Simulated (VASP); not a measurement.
**Ni: single point with PBE**

The system is Ni.

```
CELL_PARAMETERS angstrom
0.00000 1.74183 1.74183
1.74183 0.00000 1.74183
1.74183 1.74183 0.00000
ATOMIC_POSITIONS crystal
Ni 0.00000 0.00000 0.00000
```

This cell differs from its parent crystal: volume scaled by 0.97.

```json
{
  "Program": "VASP 6.6.1",
  "Task": "single point",
  "Functional": "PBE",
  "Potentials or basis": "VASP PAW PBE potentials, release 64 (Ni)",
  "Cutoff": "520 eV",
  "k mesh": "18 × 18 × 18",
  "Occupations": "fermi-dirac, width 0.08 eV",
  "Spin": "collinear spin, ferromagnetic start",
  "Starting moments": "[1.5] μB",
  "Dipole correction": "no",
  "Further INCAR settings": "ALGO = Normal; EDIFF = 1e-06; NBANDS = 15"
}
```

| Property | Result |
| --- | --- |
| Pressure | 6.4 GPa |
| Net moment | 0.61 μB per cell |
| Site moments | Ni +0.62 μB |
| Valence electrons inside the program's atomic spheres | Ni 9.36 |

Levels at points of the mesh, in eV from the Fermi level:
Spin up:
```tsv
k point	band 2	band 3	band 4	band 5	band 6	band 7	band 8	band 9
(0.00, 0.00, 0.00)	-2.48	-2.48	-2.48	-1.27	-1.27	23.98	28.07	28.07
(0.50, 0.00, 0.00)	-2.47	-2.47	-0.57	-0.57	-0.34	5.89	22.45	25.19
(0.50, 0.50, 0.00)	-4.33	-0.53	-0.43	-0.43	2.47	9.49	15.11	15.11
```
Spin down:
```
           k point  band 3  band 4  band 5  band 6  band 7  band 8
(0.00, 0.00, 0.00)   -1.76   -1.76   -0.69   -0.69   23.83   28.05
(0.50, 0.00, 0.00)   -1.87   -0.39    0.16    0.16    6.30   22.32
(0.50, 0.50, 0.00)    0.08    0.40    0.40    2.44    9.74   15.12
```

Run time: 30 s on 1 thread of Intel(R) Xeon(R) Platinum 8559C (Emerald Rapids), with other jobs on the host, peak memory 0.16 GiB.
